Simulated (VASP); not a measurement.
Tm, 1 atom in the cell. The structure is cubic, space group Pm-3m (No. 221). Conventional cell: a = 3.335 Å, b = 3.335 Å, c = 3.335 Å, α = 90.00°, β = 90.00°, γ = 90.00°. Within 4.4 Å of Tm (site symmetry m-3m) lie 6 Tm at 3.34 Å. This isn't the form of Tm at room conditions, which is hcp.

| Quantity | Value |
| --- | --- |
| Program | VASP 6.6.1 |
| Task | single point |
| Functional | PBE |
| Potentials or basis | VASP PAW PBE potentials, release 64 (Tm) |
| Cutoff | 520 eV |
| k mesh | 11 × 11 × 11 |
| Occupations | fermi-dirac, width 0.03 eV |
| Spin | collinear spin, ferromagnetic start |
| Starting moments | [2.0] μB |
| Dipole correction | no |
| Further INCAR settings | ALGO = Normal; EDIFF = 1e-06; NBANDS = 22 |

Potentials or basis: VASP PAW PBE potentials, release 64 (Tm).

Run with:

```console
$ cat potpaw_PBE.64/Tm/POTCAR > POTCAR
$ mpirun -np 1 vasp_std > vasp.out
```

Hardware: 1 thread of Intel(R) Xeon(R) 6975P-C (Granite Rapids), with other jobs on the host.

Task: Estimate the wall time of this run.

Result: Run time: 80 s on 1 thread of Intel(R) Xeon(R) 6975P-C (Granite Rapids) (shared host), peak memory 0.23 GiB. Counts: scf iterations 26, k points 56.
